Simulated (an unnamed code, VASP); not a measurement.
## MnO2 in VASP and in the unnamed code

The input INCAR:

```
SYSTEM = MnO2
ALGO = Normal
EDIFF = 1E-6
ENCUT = 520
GGA = PE
GGA_COMPAT = .FALSE.
ISIF = 2
ISMEAR = 0
LASPH = .TRUE.
LCHARG = .TRUE.
LDAU = .TRUE.
LDAUJ = 0 0
LDAUL = 2 -1
LDAUPRINT = 1
LDAUTYPE = 2
LDAUU = 1 0
LMAXMIX = 4
LORBIT = 11
LORBMOM = .TRUE.
LREAL = .FALSE.
LSORBIT = .TRUE.
LVHAR = .TRUE.
LWAVE = .FALSE.
MAGMOM = 2.121 2.121 0 2.121 2.121 0 0 0 0 0 0 0 0 0 0 0 0 0
NBANDS = 66
NELM = 150
PREC = Accurate
SIGMA = 0.05
```

KPOINTS

```
k-points
0
G
  4 4 7
  0 0 0
```

Contents of POSCAR:

```
MnO2
1.0
    4.3959987700      0.0000000000      0.0000000000
    0.0000000000      4.3959987700      0.0000000000
    0.0000000000      0.0000000000      2.8709991900
Mn O
2 4
Direct
    0.0000000000      0.0000000000      0.0000000000
    0.5000000000      0.5000000000      0.5000000000
    0.3020000000      0.3020000000      0.0000000000
    0.1980000000      0.8020000000      0.5000000000
    0.6980000000      0.6980000000      0.0000000000
    0.8020000000      0.1980000000      0.5000000000
```

Input for the unnamed code:

```yaml
crystal:
  lattice:
    - [4.39599877, 0.0, 0.0]
    - [0.0, 4.39599877, 0.0]
    - [0.0, 0.0, 2.87099919]
  atoms:
    - { symbol: Mn, position: [0.0, 0.0, 0.0], spin: 3.0, spin_axis: [0.707107, 0.707107, 0.0] }
    - { symbol: Mn, position: [0.5, 0.5, 0.5], spin: 3.0, spin_axis: [0.707107, 0.707107, 0.0] }
    - { symbol: O, position: [0.302, 0.302, 0.0] }
    - { symbol: O, position: [0.198, 0.802, 0.5] }
    - { symbol: O, position: [0.698, 0.698, 0.0] }
    - { symbol: O, position: [0.802, 0.198, 0.5] }
basis:
  ecutwfc: 420
  ecutrho_ratio: 4
kpoints:
  mp_grid: { grid: [4, 4, 7] }
hamiltonian:
  xc: pbe
  hubbard:
    sites: [{ site: 0, l: d, u_eff: 1.0 }, { site: 1, l: d, u_eff: 1.0 }]
scf:
  occupations: { method: gaussian, width: 0.05 }
output:
  forces: true
  stress: true
  eigenvalues: true
  populations: true
  hubbard: { sites: [{ site: 0, l: d }, { site: 1, l: d }] }
  write_density: true
  write_potential: true
  elf: true
  volumetric_format: npy
magnetization:
  noncollinear: true
  spin_orbit: true
```

Alike in both runs: task single point; functional PBE; k mesh 4 × 4 × 7; occupations gaussian, width 0.05 eV; non-collinear spin, spin-orbit coupling; Hubbard terms Mn d U = 1.0 eV.

|  | VASP | unnamed code |
| --- | --- | --- |
| version | VASP 6.6.1 | unnamed code |
| potentials or method | VASP PAW PBE potentials, release 64 (Mn_pv, O) | plane waves, PAW |
| plane-wave cutoff (eV) | 520 | 420 |
| valence electrons in the cell | 50 | 54 |

|  | VASP | unnamed code | unnamed code less VASP |
| --- | --- | --- | --- |
| pressure (GPa) | 7.5 | 6.3 | -1.17 |
| traceless stress, the component that is largest in VASP (GPa) | -1.16 | -1.22 | -0.062 |
| rms of the force components (eV/Å) | 0.212 | 0.224 | +0.0121 |
| net moment per atom (μB) | 1.00 | 1.00 | -0.001 |

The programs project onto different local orbitals, so the same U acts differently, and such runs can settle in different states. Atom by atom the forces differ by 0.012 eV/Å (rms over components). VASP's potentials hold 50 valence electrons a cell and the unnamed code's 54, so a difference there can come from the potentials and not from the codes. The unnamed code's warnings: stress scf threshold loose.

Time and hardware:

- unnamed code: 10 s of wall time on 8 threads of an Arm Neoverse V2, started by `dft run input.yaml --threads 8 --pin off --max-ram 12288MiB --backend cpu --events-out ev --progress --plain --runs-dir out`.

Each run was timed once on a host shared with other jobs, which can slow it. A time includes anything else that the run computed. The unnamed code was a development build.
